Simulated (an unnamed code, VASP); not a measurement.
**One calculation of Ag, two programs**

The input INCAR:

```
  ALGO = Fast
  EDIFF = 1E-6
  ENCUT = 520
  GGA = PS
  ISIF = 2
  ISMEAR = 0
  LASPH = T
  LCHARG = T
  LELF = T
  LREAL = F
  LVHAR = T
  LWAVE = F
  NBANDS = 18
  NELM = 100
  PREC = Accurate
  SIGMA = 0.15
```

Contents of KPOINTS:

```
k-points
0
Gamma
  24 24 14
```

POSCAR

```
Ag
1.0
    2.9817451752      0.0000000000      0.0000000000
   -1.4908725876      2.5822670693      0.0000000000
    0.0000000000      0.0000000000      4.8783435261
Ag
2
Direct
    0.3333333333      0.6666666667      0.2500000000
    0.6666666667      0.3333333333      0.7500000000
```

Input for the unnamed code:

```yaml
crystal:
  lattice:
    - [2.9817451752, 0.0, 0.0]
    - [-1.4908725876, 2.5822670693, 0.0]
    - [0.0, 0.0, 4.8783435261]
  atoms:
    - { symbol: Ag, position: [0.3333333333, 0.6666666667, 0.25] }
    - { symbol: Ag, position: [0.6666666667, 0.3333333333, 0.75] }
basis:
  ecutwfc: 420
kpoints:
  mp_grid: { grid: [24, 24, 14] }
hamiltonian:
  xc: pbesol
scf:
  occupations: { method: gaussian, width: 0.15 }
output:
  forces: true
  stress: true
  eigenvalues: true
```

Change from the starting cell: strain +0.040 along x and y, +0.040 along z, atoms carried along.

Alike in both runs: task single point; functional PBEsol; k mesh 24 × 24 × 14; occupations gaussian, width 0.15 eV; no spin polarisation.

```csv
,VASP,unnamed code
version,VASP 6.6.1,unnamed code
potentials or method,"VASP PAW PBE potentials, release 64 (Ag)","scalar-relativistic, plane waves, PAW"
plane-wave cutoff (eV),520,420
valence electrons in the cell,22,38
```

```tsv
	VASP	unnamed code	unnamed code less VASP
gap on the k mesh at the Fermi level (eV)	none	none	-
pressure (GPa)	-9.9	-10.0	-0.01
traceless stress, the component that is largest in VASP (GPa)	0.29	0.29	+0.001
```

VASP's potentials were made for PBE, not for PBEsol. A gap of «none» marks a metal or a gap that the smearing closes. The functional is the same, so the differences come from potentials, cutoffs and numerics. VASP's potentials hold 22 valence electrons a cell and the unnamed code's 38, so a difference there can come from the potentials and not from the codes.

Time and hardware:

- unnamed code: 11 s of wall time on 2 threads of an Arm Neoverse V1, started by `dft run input.yaml --threads 2 --pin off --max-ram 5120MiB --backend cpu --events-out ev --progress --plain --runs-dir out`.

Each run was timed once on a shared host, so it is rough. A time includes anything else that the run computed. The unnamed code was a development build.
